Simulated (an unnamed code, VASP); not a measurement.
## LiH3 in VASP and in the unnamed code

```
Li H
1.0
    -1.97795    1.97795    1.97795
     1.97795   -1.97795    1.97795
     1.97795    1.97795   -1.97795
Li H
1 3
Direct
  0.00000 0.00000 0.00000
  0.00000 0.50000 0.50000
  0.50000 0.00000 0.50000
  0.50000 0.50000 0.00000
```

Alike in both runs: task relaxation of cell and atoms; functional PBE; k mesh 6 × 6 × 6; occupations gaussian, width 0.1 eV; no spin polarisation.

```csv
,VASP,unnamed code
version,VASP 6.6.1,unnamed code
potentials or method,"VASP PAW PBE potentials, release 64 (Li_sv, H_h), cutoff 1230 eV","scalar-relativistic, plane waves, PAW"
valence electrons in the cell,6,6
```

VASP gave:

| Quantity | Value |
| --- | --- |
| gap on the k mesh at the Fermi level, each at its own relaxed structure (eV) | none |
| relaxed volume (Å³/atom) | 5.65 |
| relaxed length of the cell vector where the two differ most in proportion (Å) | 3.085 |

**Question.** Which values does the unnamed code return?

**Answer.** gap on the k mesh at the Fermi level, each at its own relaxed structure (eV): none; relaxed volume (Å³/atom): 5.53; relaxed length of the cell vector where the two differ most in proportion (Å): 3.064.

A gap of «none» marks a metal or a gap that the smearing closes.

The k mesh is coarse, so the values compare programs but aren't converged. Noted on VASP's run: the volume moved by over 15 %.

Time and hardware:

- unnamed code: 1.2 s of wall time on 1 thread of an Intel Xeon 6975P-C (Granite Rapids), started by `dft run input.yaml --threads 1 --pin off --max-ram 2560MiB --backend cpu --events-out ev --progress --plain --runs-dir out`.

Each run was timed once on a host shared with other jobs, which can slow it. The unnamed code's time covers its whole relaxation, of 5 steps. The unnamed code was a development build.
